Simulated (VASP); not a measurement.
# Hg (P6/mmm) in VASP: notebook, part 2 of 2

VASP 6.6.1.

## 4. Single point, LDA (20.88 Å³/atom)

This run uses another cell than the first one, of 20.88 Å³/atom.

Contents of INCAR:

```
SYSTEM = Hg
ALGO     = Normal         ! electronic algorithm
EDIFF    = 1E-7           ! SCF threshold, eV
ENCUT    = 520            ! plane-wave cutoff, eV
GGA      = CA             ! functional
ISIF     = 2              ! what is computed and relaxed
ISMEAR   = -1             ! smearing method
LASPH    = .True.         ! aspherical terms in the spheres
LCHARG   = .False.        ! write CHGCAR
LREAL    = .False.        ! projectors in reciprocal space
LWAVE    = .False.        ! write WAVECAR
NBANDS   = 25             ! bands
NELM     = 80             ! most SCF steps
PREC     = Accurate       ! precision mode
SIGMA    = 0.1            ! smearing width, eV
```

Contents of KPOINTS:

```
k-points
0
Gamma
  9 9 14
  0 0 0
```

Contents of POSCAR:

```
Hg
1.0
    5.0257442528      0.0000000000      0.0000000000
   -2.5128721264      4.3524221958      0.0000000000
    0.0000000000      0.0000000000      2.8638546392
Hg
3
Direct
    0.0000000000      0.0000000000      0.0000000000
    0.3333333333      0.6666666667      0.5000000000
    0.6666666667      0.3333333333      0.5000000000
```

Potentials or basis: VASP PAW LDA potentials, release 64 (Hg).

The run is started by

```
$ cat potpaw_LDA.64/Hg/POTCAR > POTCAR
$ mpirun -np 1 vasp_std > vasp.out
```

OUTCAR:

```text
SYSTEM = Hg
   EDIFF = 1E-7
   ENCUT = 520
   GGA = CA
   ISIF = 2
   ISMEAR = -1
   LASPH = .True.
   LREAL = .False.
   NELM = 80
   PREC = Accurate

 ion  position               nearest neighbor table
   1  0.000  0.000  0.000-   2 3.24   3 3.24   2 3.24   3 3.24   2 3.24   2 3.24   3 3.24   3 3.24
                             3 3.24   3 3.24   2 3.24   2 3.24
   2  0.333  0.667  0.500-   3 2.90   3 2.90   3 2.90   1 3.24   1 3.24   1 3.24   1 3.24   1 3.24
                             1 3.24
   3  0.667  0.333  0.500-   2 2.90   2 2.90   2 2.90   1 3.24   1 3.24   1 3.24   1 3.24   1 3.24
                             1 3.24

  LATTYP: Found a hexagonal cell.
 ALAT       =     5.0257442528
 C/A-ratio  =     0.5698369227

  Lattice vectors:

 A1 = (   5.0257442528,   0.0000000000,   0.0000000000)
 A2 = (  -2.5128721264,   4.3524221958,   0.0000000000)
 A3 = (   0.0000000000,   0.0000000000,   2.8638546392)

Analysis of symmetry for initial positions (statically):
=====================================================================
 Subroutine PRICEL returns:
 Original cell was already a primitive cell.

 Routine SETGRP: Setting up the symmetry group for a
 hexagonal supercell.

 Subroutine GETGRP returns: Found 24 space group operations
 (whereof 24 operations were pure point group operations)
 out of a pool of 24 trial point group operations.

The static configuration has the point symmetry D_6h.

Analysis of symmetry for dynamics (positions and initial velocities):
=====================================================================
 Subroutine PRICEL returns:
 Original cell was already a primitive cell.

 Routine SETGRP: Setting up the symmetry group for a
 hexagonal supercell.

 Subroutine GETGRP returns: Found 24 space group operations
 (whereof 24 operations were pure point group operations)
 out of a pool of 24 trial point group operations.

The dynamic configuration has the point symmetry D_6h.

 Subroutine INISYM returns: Found 24 space group operations
 (whereof 24 operations are pure point group operations),
 and found     1 'primitive' translations

----------------------------------------------------------------------------------------

                                     Primitive cell

  volume of cell :      62.6444

  direct lattice vectors                    reciprocal lattice vectors
     5.025744253  0.000000000  0.000000000     0.198975505  0.114878561  0.000000000
    -2.512872126  4.352422196  0.000000000     0.000000000  0.229757123  0.000000000
     0.000000000  0.000000000  2.863854639     0.000000000  0.000000000  0.349179734

  length of vectors
     5.025744253  5.025744253  2.863854639     0.229757123  0.229757123  0.349179734

  position of ions in fractional coordinates (direct lattice)
     0.000000000  0.000000000  0.000000000
     0.333333333  0.666666667  0.500000000
     0.666666667  0.333333333  0.500000000

  ion indices of the primitive-cell ions
   primitive index   ion index
                 1           1
                 2           2
                 3           3

----------------------------------------------------------------------------------------

 KPOINTS: k-points

Automatic generation of k-mesh.
 Grid dimensions read from file:
 generate k-points for:    9    9   14

 Generating k-lattice:

  Cartesian coordinates                     Fractional coordinates (reciprocal lattice)
     0.022108389  0.012764285  0.000000000     0.111111111 -0.000000000  0.000000000
     0.000000000  0.025528569  0.000000000     0.000000000  0.111111111  0.000000000
     0.000000000  0.000000000  0.024941410     0.000000000  0.000000000  0.071428571

  Length of vectors
     0.025528569  0.025528569  0.024941410

  Shift w.r.t. Gamma in fractional coordinates (k-lattice)
     0.000000000  0.000000000  0.000000000

 Subroutine IBZKPT returns following result:
 ===========================================

 Found     96 irreducible k-points:

 Following reciprocal coordinates:
            Coordinates               Weight
  0.000000  0.000000  0.000000      1.000000
  0.111111 -0.000000  0.000000      6.000000
  0.222222 -0.000000  0.000000      6.000000
  0.333333 -0.000000  0.000000      6.000000
  0.444444 -0.000000  0.000000      6.000000
  0.111111  0.111111  0.000000      6.000000
[... 16 lines left out ...]
  0.333333  0.222222  0.071429     24.000000
  0.333333  0.333333  0.071429      4.000000
 [... further k-points ...]
   k-points           NKPTS =     96   k-points in BZ     NKDIM =     96   number of bands    NBANDS=     25
   number of dos      NEDOS =    301   number of ions     NIONS =      3
   total plane-waves  NPLWV =  38400
   dimension x,y,z NGX =    40 NGY =   40 NGZ =   24
   dimension x,y,z NGXF=    80 NGYF=   80 NGZF=   48
   ions per type =               3
   NGX,Y,Z   is equivalent  to a cutoff of  13.23, 13.23, 13.93 a.u.
   NGXF,Y,Z  is equivalent  to a cutoff of  26.46, 26.46, 27.86 a.u.
 SYSTEM =  Hg
   PREC   = accura    normal or accurate (medium, high low for compatibility)
   ISTART =      0    job   : 0-new  1-cont  2-samecut
   ICHARG =      2    charge: 1-file 2-atom 10-const
   ISPIN  =      1    spin polarized calculation?
   LNONCOLLINEAR =      F non collinear calculations
   LSORBIT =      F    spin-orbit coupling
   LASPH  =      T    aspherical Exc in radial PAW
   ENCUT  =  520.0 eV  38.22 Ry    6.18 a.u.   9.34  9.34  5.32*2*pi/ulx,y,z
   NELM   =     80;   NELMIN=  2; NELMDL= -5     # of ELM steps
   EDIFF  = 0.1E-06   stopping-criterion for ELM
   LREAL  =      F    real-space projection
   EDIFFG = 0.1E-05   stopping-criterion for IOM
   NSW    =      0    number of steps for IOM
   IBRION =     -1    ionic relax: 0-MD 1-quasi-New 2-CG
   NFREE  =      0    steps in history (QN), initial steepest desc. (CG)
   ISIF   =      2    stress and relaxation
   ISYM   =      2    0-nonsym 1-usesym 2-fastsym
   POTIM  = 0.5000    time-step for ionic-motion
   TEBEG  =    0.0;   TEEND  =   0.0 temperature during run
   PSTRESS=    0.0 pullay stress
   NELECT =      36.0000    total number of electrons
   NUPDOWN=      -1.0000    fix difference up-down
   EMIN   =  10.00;   EMAX   =-10.00  energy-range for DOS
   EFERMI =   0.00;   METHOD = LEGACY
   ISMEAR =    -1;   SIGMA  =   0.10  broadening in eV -4-tet -1-fermi 0-gaus
   EFERMI_NEDOS =   21; number of points for ismear=-14 and -15
   IALGO  =     38    algorithm
   IMIX   =      4    mixing-type and parameters
     AMIX     =   0.40;   BMIX     =  1.00
     AMIX_MAG =   1.60;   BMIX_MAG =  1.00
  volume/ion in A,a.u.               =      20.88       140.92
  Fermi-wavevector in a.u.,A,eV,Ry     =   1.361073  2.572056 25.205075  1.852521
  Thomas-Fermi vector in A             =   2.487681
   LORBIT       =      0    0 simple, 1 ext, 2 COOP (PROOUT), +10 PAW based schemes
   GGA     = CA    functional components
   LHFCALC =     F    Hartree Fock is set to
   AEXX    =    0.0000 exact exchange contribution
   IVDW    =     0    specifies the selected vdW correction
   LEPSILON=     F    determine dielectric tensor
   LRPA    =     F    only Hartree local field effects (RPA)
 non-spin polarized calculation
  energy-cutoff  :      520.00
  volume of cell :       62.64
 maximum number of plane-waves:      1715
 NGX is ok and might be reduce to    40

 number of electron      36.0000002 magnetization

 Free energy of the ion-electron system (eV)
  ---------------------------------------------------
  ext. energy  EPLUGINS =         0.00000000
  ---------------------------------------------------
  free energy    TOTEN  =        -2.71389161 eV

  energy without entropy =       -2.68477606  energy(sigma->0) =       -2.69933384

 E-fermi :   3.6786     XC(G=0): -11.8464

 val. band max:        3.6584374691   @ k =   0.3333  -0.0000   0.2143
 cond. band min:       3.6824820352   @ k =   0.3333   0.3333   0.5000
 fundamental gap:      0.0240445661
 Fermi energy:         3.6785833135

 k-point     1 :       0.0000    0.0000    0.0000
  band No.  band energies     occupation
      1      -6.5943      2.00000
      2      -5.3041      2.00000
      3      -4.6829      2.00000
      4      -4.4072      2.00000
      5      -3.9089      2.00000
      6      -3.9089      2.00000
[... 17 lines left out ...]
     24      18.2938      0.00000
     25      19.0800      0.00000
[... 621 lines left out ...]
      3      -4.9961      2.00000
      4      -4.6134      2.00000
      5      -4.6134      2.00000
      6      -4.4274      2.00000
[... 17 lines left out ...]
     24      14.4074      0.00000
     25      16.0666      0.00000

 [... further k-points ...]
[... 5 lines left out ...]
  --------------------------------------------------------------------------------------
  -------------------------------------------------------------------------------------
  Total        2.4096821      2.4096821      2.6996336      0.0000000      0.0000000      0.0000000
  in kB       61.6294043     61.6294043     69.0451265      0.0000000      0.0000000      0.0000000
  external PRESSURE =      64.1013117 kB  Pullay stress =       0.0000000 kB

 VOLUME and BASIS-vectors are now :
 -----------------------------------------------------------------------------
  energy-cutoff  :      520.00
  volume of cell :       62.64
      direct lattice vectors                 reciprocal lattice vectors
     5.025744253  0.000000000  0.000000000     0.198975505  0.114878561  0.000000000
    -2.512872126  4.352422196  0.000000000     0.000000000  0.229757123  0.000000000
     0.000000000  0.000000000  2.863854639     0.000000000  0.000000000  0.349179734

 POSITION                                       TOTAL-FORCE (eV/Angst)
 -----------------------------------------------------------------------------------
      0.00000      0.00000      0.00000        -0.000000      0.000000      0.000000
     -0.00000      2.90161      1.43193         0.000000      0.000000      0.000000
      2.51287      1.45081      1.43193        -0.000000      0.000000      0.000000
 -----------------------------------------------------------------------------------
    total drift:                                0.000000     -0.000000      0.000000

  FREE ENERGIE OF THE ION-ELECTRON SYSTEM (eV)
  ---------------------------------------------------
  free  energy   TOTEN  =        -2.7138916137 eV

  energy  without entropy=       -2.6847760590  energy(sigma->0) =       -2.69933384
```

Run time: 45 s. Hardware: 1 thread of Intel Xeon 6975P-C (Granite Rapids), shared host; peak memory 0.23 GiB.

Results:

| Property | Result |
| --- | --- |
| Free energy | -2.7139 eV |
| Pressure | 6.4 GPa |
| Band gap on the k mesh | zero (bands 18 and 19 overlap by 5.01 eV) |

Caveat: the cell stands under pressure; spin-orbit coupling is left out, which moves the levels of the heavy elements.

## 5. The runs side by side

| cell | k mesh | gap on the mesh (eV) | pressure (GPa) |
| --- | --- | --- | --- |
| a = 5.167, b = 5.167, c = 2.945 Å, angles 90.0, 90.0, 120.0°, 3 atoms | 7 × 7 × 10 | none | 0.6 |
| a = 4.952, b = 4.952, c = 2.822 Å, angles 90.0, 90.0, 120.0°, 3 atoms | 9 × 9 × 14 | none | 11.0 |
| a = 5.026, b = 5.026, c = 2.864 Å, angles 90.0, 90.0, 120.0°, 3 atoms | 9 × 9 × 14 | none | 6.4 |

Alike in all rows: task single point; level LDA; potentials or basis VASP PAW LDA potentials, release 64 (Hg); no spin polarisation; cutoff (eV) 520; smearing fermi-dirac 0.1 eV.

Caveats: spin-orbit coupling is left out, which moves the levels of the heavy elements; the cell stands under pressure (at least some runs).

Absolute energies hang on the potentials; compare differences alone.

The gap in the log of VASP goes by the Fermi energy; the results here count the filled bands.